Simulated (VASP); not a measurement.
Input of a VASP 6.6.1 run:

File INCAR:

```
ALGO = Normal
EDIFF = 1E-7
ENCUT = 520
GGA = CA
ISIF = 2
ISMEAR = 0
LASPH = True
LCHARG = False
LREAL = False
LWAVE = False
NBANDS = 16
NELM = 60
PREC = Accurate
SIGMA = 0.15
```

The input KPOINTS:

```
k-points
0
Gamma
  26 26 6
```

POSCAR

```
Si
1.0
   -2.6084914272      0.0000000000      0.0000000000
   -1.3042457136     -2.2590198415      0.0000000000
    0.0000000000      0.0000000000      9.7330448238
Si
4
Direct
    0.0000000000      0.0000000000      0.8884849888
    0.0000000000      0.0000000000      0.1269264270
    0.0000000000      0.0000000000      0.3807792809
    0.0000000000      0.0000000000      0.6346321348
```

Potentials or basis: VASP PAW LDA potentials, release 64 (Si).

Command:

```sh
$ cat potpaw_LDA.64/Si/POTCAR > POTCAR
$ mpirun -np 1 vasp_std > vasp.out
```

(1) Estimate the band gap on the k mesh.

(2) Estimate the largest force.

(3) Predict the pressure.

## Answers

(1) zero (bands 8 and 9 overlap by 10.35 eV).

(2) 0.885 eV/Å.

(3) 2.5 GPa.

Caveat: the cell differs from its parent crystal (the distance across one plane changed).

Time and hardware: the LDA single point behind this (4 atoms in its input) needed 2.9 min of wall time on one MPI rank of AMD EPYC 9R14 (Zen 4). The host was shared, so the time is rough.
